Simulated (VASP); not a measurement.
## HoAlTe3: single point with PBE

HoAlTe3:

```
CELL_PARAMETERS angstrom
6.30892 0.00000 0.00000
-3.15446 5.46369 0.00000
0.00000 0.00000 5.47397
ATOMIC_POSITIONS crystal
Ho 0.00000 0.00000 0.00000
Al 0.00000 0.00000 0.50000
Te 0.50000 0.00000 0.50000
Te 0.00000 0.50000 0.50000
Te 0.50000 0.50000 0.50000
```

```yaml
Program: VASP 6.6.1
Task: single point
Functional: PBE
Potentials_or_basis: VASP PAW PBE potentials, release 64 (Ho_3, Al, Te), 4f in core
Cutoff: 500 eV
k_mesh: 6 × 6 × 8
Occupations: gaussian, width 0.1 eV
Spin: no spin polarisation
Dipole_correction: no
Further_INCAR_settings: ALGO = Normal; EDIFF = 1e-06; NBANDS = 23
```

* Pressure: 0.0 GPa
* Band gap on the k mesh: zero (bands 15 and 16 overlap by 1.68 eV)

Stress tensor (GPa, compression positive):
```
-0.05  0.00  0.00
 0.00 -0.05  0.00
 0.00  0.00  0.09
```

Levels at points of the mesh, in eV from the Fermi level:
| k point | band 11 | band 12 | band 13 | band 14 | band 15 | band 16 | band 17 | band 18 | band 19 | band 20 |
| --- | --- | --- | --- | --- | --- | --- | --- | --- | --- | --- |
| (0.00, 0.00, 0.00) | -3.45 | -0.74 | -0.74 | -0.39 | 0.39 | 0.39 | 1.08 | 1.08 | 1.52 | 1.86 |
| (0.50, 0.00, 0.00) | -2.10 | -2.07 | -1.62 | -1.21 | -0.81 | 0.32 | 1.11 | 1.13 | 1.24 | 1.32 |
| (0.00, 0.00, 0.50) | -3.69 | -1.43 | -1.43 | -1.24 | 1.25 | 1.25 | 1.41 | 1.55 | 1.89 | 1.89 |
| (0.50, 0.00, 0.50) | -3.05 | -1.93 | -1.62 | -1.45 | -1.42 | -0.13 | 0.18 | 0.76 | 1.16 | 1.63 |

Wall time 87 s on 1 thread of Intel(R) Xeon(R) 6975P-C (Granite Rapids) (shared host), peak memory 0.38 GiB.

Caveat: spin-orbit coupling is left out, which moves the levels of the heavy elements; the 4f electrons are frozen in the core, so they carry no moment and show no levels. Spin polarisation is off, so any magnetic state and its effect on volume and gap are missing.
